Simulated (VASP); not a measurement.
A run of VASP 6.6.1:

INCAR

```
SYSTEM = Pt
PREC = Accurate
ENCUT = 570
EDIFF = 1E-7
ISMEAR = -1
SIGMA = 0.1
LREAL = .FALSE.
LASPH = .TRUE.
NELM = 120
ALGO = Normal
ISIF = 3
LWAVE = .FALSE.
LCHARG = .FALSE.
GGA = B5
ALDAX = 1.0
AGGAX = 1.0
AGGAC = 1.0
ALDAC = 0.0
IBRION = 2
NSW = 80
EDIFFG = -0.01
GGA_COMPAT = .FALSE.
NELMIN = 4
```

Contents of KPOINTS:

```
Automatic mesh
0
G
  8 8 12
  0 0 0
```

Contents of POSCAR:

```
Pt
1.0
    4.4020276304      0.0000000000      0.0000000000
   -2.2010138152      3.8122677561      0.0000000000
    0.0000000000      0.0000000000      2.6984429374
Pt
3
Direct
    0.0000000000      0.0000000000      0.0000000000
    0.3333333333      0.6666666667      0.5000000000
    0.6666666667      0.3333333333      0.5000000000
```

Potentials or basis: VASP PAW PBE potentials, release 64 (Pt_sv_GW).

Run with:

```sh
$ cat potpaw_PBE.64/Pt_sv_GW/POTCAR > POTCAR
$ mpirun -np 1 vasp_std > vasp.out
```

Hardware: 1 thread of Intel(R) Xeon(R) Platinum 8259CL CPU @ 2.50GHz (Skylake/Cascade Lake), on a shared host.

Question: How long does it take, and how much memory?

Answer: Run time: 16 min on 1 thread of Intel(R) Xeon(R) Platinum 8259CL CPU @ 2.50GHz (Skylake/Cascade Lake) (shared host), peak memory 0.25 GiB. Counts: scf iterations 119, k points 70, ion steps 10.
